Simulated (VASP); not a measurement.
Wanted: the native input for a VASP 6.6.1 run.

| Property | Result |
| --- | --- |
| Task | single point |
| Functional | HSE06 |
| Potentials or basis | VASP PAW PBE potentials, release 64 (K_sv, Cl) |
| Cutoff | 400 eV |
| k mesh | 4 × 4 × 4 |
| Occupations | gaussian, width 0.01 eV |
| Spin | no spin polarisation |
| Dipole correction | no |
| Grid for exact exchange (PRECFOCK) | Normal |
| Further INCAR settings | ALGO = Normal; EDIFF = 1e-06; NBANDS = 24 |
| Share of exact exchange | 0.25 |
| Screening parameter | 0.2079 1/Å |

KCl:

```
K Cl
1.0
     4.45469    0.00000    0.00000
     0.00000    4.45469    0.00000
     0.00000    0.00000    6.40730
K Cl
2 2
Direct
  0.00000 0.00000 0.00000
  0.50000 0.50000 0.50000
  0.50000 0.50000 0.00000
  0.00000 0.00000 0.50000
```

One way to write it, as run:

POSCAR

```
KCl
1.0
    4.4546893863      0.0000000000      0.0000000000
    0.0000000000      4.4546893863      0.0000000000
    0.0000000000      0.0000000000      6.4073034424
K Cl
2 2
Direct
    0.0000000000      0.0000000000      0.0000000000
    0.5000000000      0.5000000000      0.5000000000
    0.5000000000      0.5000000000      0.0000000000
    0.0000000000      0.0000000000      0.5000000000
```

INCAR.step1

```
SYSTEM = KCl
PREC     = Accurate       ! precision mode
ENCUT    = 400            ! plane-wave cutoff, eV
EDIFF    = 1E-5           ! SCF threshold, eV
ISMEAR   = 0              ! smearing method
SIGMA    = 0.01           ! smearing width, eV
LREAL    = .False.        ! projectors in reciprocal space
LASPH    = .True.         ! aspherical terms in the spheres
NELM     = 120            ! most SCF steps
ALGO     = Normal         ! electronic algorithm
ISIF     = 2              ! what is computed and relaxed
LWAVE    = .True.         ! write WAVECAR
NBANDS   = 24             ! bands
GGA      = PE             ! functional
GGA_COMPAT= .False.
```

INCAR.step2

```
SYSTEM = KCl
PREC     = Accurate       ! precision mode
ENCUT    = 400            ! plane-wave cutoff, eV
EDIFF    = 1E-6           ! SCF threshold, eV
ISMEAR   = 0              ! smearing method
SIGMA    = 0.01           ! smearing width, eV
LREAL    = .False.        ! projectors in reciprocal space
LASPH    = .True.         ! aspherical terms in the spheres
NELM     = 120            ! most SCF steps
ALGO     = Normal         ! electronic algorithm
ISIF     = 2              ! what is computed and relaxed
LWAVE    = .False.        ! write WAVECAR
LCHARG   = .True.         ! write CHGCAR
GGA      = PE             ! functional
LHFCALC  = .True.         ! exact exchange
HFSCREEN = 0.2079         ! screening, 1/A
PRECFOCK = Normal       
LELF     = .True.         ! ELF
LVHAR    = .True.       
NBANDS   = 24             ! bands
ISTART   = 1            
GGA_COMPAT= .False.
```

KPOINTS

```
Automatic mesh
0
Gamma
  4 4 4
  0 0 0
```

Potentials or basis: VASP PAW PBE potentials, release 64 (K_sv, Cl).

The run is started by

```console
$ cat potpaw_PBE.64/K_sv/POTCAR potpaw_PBE.64/Cl/POTCAR > POTCAR
$ cp INCAR.step1 INCAR
$ mpirun -np 1 vasp_std > vasp.out
$ cp INCAR.step2 INCAR
$ mpirun -np 1 vasp_std > vasp.out
```

It gave:

The pressure is 0.1 GPa and the band gap on the k mesh is 6.42 eV.

Caveat: the PAW data sets were made with another functional, which shifts forces and pressure a little.

Run time: 80 min on 1 thread of Intel Xeon 8259CL, on a shared host, peak memory 0.33 GiB.
